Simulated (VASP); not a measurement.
Ga: single point with PBEsol

Crystal: Ga.

```
Ga
1.0
     2.59270    0.00000    0.00000
    -1.29635    2.24535    0.00000
     0.00000    0.00000    4.89472
Ga
2
Direct
  0.33333 0.66667 0.25000
  0.66667 0.33333 0.75000
```

This isn't the form of Ga at room conditions, which is orthorhombic.

```json
{
 "Program": "VASP 6.6.1",
 "Task": "single point",
 "Functional": "PBEsol",
 "Potentials or basis": "VASP PAW PBE potentials, release 64 (Ga_d)",
 "Cutoff": "500 eV",
 "k mesh": "6 × 6 × 4",
 "Occupations": "gaussian, width 0.1 eV",
 "Spin": "no spin polarisation"
}
```

```yaml
Pressure: 24.3 GPa
Band_gap_on_the_k_mesh: zero (bands 13 and 14 overlap by 7.11 eV)
```

Stress tensor (GPa, compression positive):
```
29.93  0.00  0.00
 0.00 29.93  0.00
 0.00  0.00 13.07
```

Levels at points of the mesh, in eV from the Fermi level:
| k point | band 11 | band 12 | band 13 | band 14 | band 15 | band 16 |
| --- | --- | --- | --- | --- | --- | --- |
| (0.00, 0.00, 0.00) | -13.60 | -7.37 | -6.29 | 10.53 | 14.35 | 15.08 |
| (0.50, 0.00, 0.00) | -5.75 | -5.61 | -0.63 | 0.44 | 0.87 | 3.00 |
| (0.00, 0.00, 0.50) | -11.91 | -11.91 | 1.32 | 1.32 | 16.31 | 16.31 |
| (0.50, 0.00, 0.50) | -4.64 | -4.64 | -3.45 | -3.45 | 7.27 | 7.27 |

Run time: 11 s on 1 thread of Intel Xeon 8481C, with other jobs on the host, peak memory 0.14 GiB.

Caveat: the k points lie up to 0.47 Å⁻¹ apart, too coarse for converged energies and pressures of a metal; the PAW data sets were made with another functional, which shifts forces and pressure a little.
